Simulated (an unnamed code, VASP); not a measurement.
Two plane-wave programs on AsHF

Contents of INCAR:

```
ALGO = Normal
EDIFF = 1E-7
EDIFFG = -0.04
ENCUT = 600
GGA = PE
GGA_COMPAT = F
IBRION = 2
ISIF = 3
ISMEAR = 0
LASPH = T
LCHARG = F
LREAL = F
LWAVE = F
NELM = 120
NELMIN = 4
NSW = 90
PREC = Accurate
SIGMA = 0.1
```

KPOINTS

```
k-points
0
Gamma
  4 4 8
```

File POSCAR:

```
AsHF
1.0
    4.5820302300      0.0000000000      0.0000000000
    0.0000000000      4.5820302300      0.0000000000
    0.0000000000      0.0000000000      2.0927308900
H As F
1 1 1
Direct
    0.0000000000      0.0000000000      0.0000000000
    0.5000000000      0.5000000000      0.5000000000
    0.0000000000      0.0000000000      0.5000000000
```

Input for the unnamed code:

```yaml
crystal:
  lattice:
    - [4.58203023, 0.0, 0.0]
    - [0.0, 4.58203023, 0.0]
    - [0.0, 0.0, 2.09273089]
  atoms:
    - { symbol: H, position: [0.0, 0.0, 0.0] }
    - { symbol: As, position: [0.5, 0.5, 0.5] }
    - { symbol: F, position: [0.0, 0.0, 0.5] }
basis:
  ecutwfc: 420
kpoints:
  mp_grid: { grid: [4, 4, 8] }
hamiltonian:
  xc: pbe
scf:
  occupations: { method: gaussian, width: 0.1 }
  lower_state_search: "off"
output:
  forces: true
  stress: true
  eigenvalues: true
relax:
  adjacent_minimum: "off"
  f_tol: 0.04
  max_steps: 70
  cell: { stress_tol: 0.4 }
```

Alike in both runs: task relaxation of cell and atoms; functional PBE; k mesh 4 × 4 × 8; occupations gaussian, width 0.1 eV; no spin polarisation.

```csv
,VASP,unnamed code
version,VASP 6.6.1,unnamed code
potentials or method,"VASP PAW PBE potentials, release 64 (H, As, F), cutoff 600 eV","scalar-relativistic, plane waves, PAW"
valence electrons in the cell,13,23
```

|  | VASP | unnamed code | unnamed code less VASP |
| --- | --- | --- | --- |
| gap on the k mesh at the Fermi level, each at its own relaxed structure (eV) | none | none | - |
| relaxed volume (Å³/atom) | 20.60 | 22.11 | +1.516 |
| relaxed cell length with the largest relative difference (Å) | 5.161 | 5.349 | +0.1885 |

A gap of «none» marks a metal or a gap that the smearing closes. One of these differences is far larger than is usual between the two programs; its cause wasn't traced. VASP's potentials hold 13 valence electrons a cell and the unnamed code's 23, so a difference there can come from the potentials and not from the codes.

The k mesh is coarse, so the values compare programs but aren't converged. Noted on VASP's run: the volume moved by over 15 %.

Run times:

|  | unnamed code | VASP |
| --- | --- | --- |
| wall time | 12 s | not given |
| run on | 1 thread | 1 core |
| processor | Intel Xeon 6975P-C (Granite Rapids) | Intel Xeon Platinum 8559C (Emerald Rapids) |
| launch command | `dft run input.yaml --threads 1 --pin off --max-ram 2560MiB --backend cpu --events-out ev --progress --plain --runs-dir out` | `mpirun -np 1 vasp_std > vasp.out` |

Each time is that of a single run on a shared host, so it is rough. The unnamed code's time covers its whole relaxation, of 12 steps. The unnamed code was a development build. These times show the scale of the cost.
